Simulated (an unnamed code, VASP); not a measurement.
# One calculation of GaN, two programs

```
Ga N
1.0
     3.18000    0.00000    0.00000
    -1.59000    2.75396    0.00000
     0.00000    0.00000    5.16600
Ga N
2 2
Direct
  0.33333 0.66667 0.00000
  0.66667 0.33333 0.50000
  0.34385 0.67193 0.38289
  0.67719 0.33859 0.88289
```

Change from the starting cell: all N atoms moved -0.050 Å, as atom 3 towards its neighbour atom 4 (N) at 3.169 Å.

Alike in both runs: task single point; functional PBE; k mesh 12 × 12 × 6; occupations gaussian, width 0.05 eV; no spin polarisation.

|  | VASP | unnamed code |
| --- | --- | --- |
| version | VASP 6.6.1 | unnamed code |
| potentials or method | VASP PAW PBE potentials, release 64 (Ga_d, N) | scalar-relativistic, plane waves, PAW |
| plane-wave cutoff (eV) | 520 | 420 |
| valence electrons in the cell | 36 | 36 |

|  | VASP | unnamed code | unnamed code less VASP |
| --- | --- | --- | --- |
| gap on the k mesh at the Fermi level (eV) | 1.95 | 1.94 | -0.008 |
| least direct gap on the mesh (eV) | 1.95 | 1.94 | -0.008 |
| pressure (GPa) | 7.6 | 7.5 | -0.06 |
| traceless stress, the component that is largest in VASP (GPa) | -1.68 | -1.76 | -0.082 |
| rms of the force components (eV/Å) | 0.306 | 0.311 | +0.0046 |

Atom by atom the forces differ by 0.005 eV/Å (rms over components).

Run times:

- unnamed code: 9.8 s of wall time on 1 thread (processor not recorded), started by `dft run input.yaml --threads 1 --pin off --max-ram 1228MiB --backend cpu --events-out ev --progress --plain --runs-dir out`.

Each run was timed once on a host shared with other jobs, which can slow it. A time includes anything else that the run computed. The unnamed code was a development build. These times show the scale of the cost.
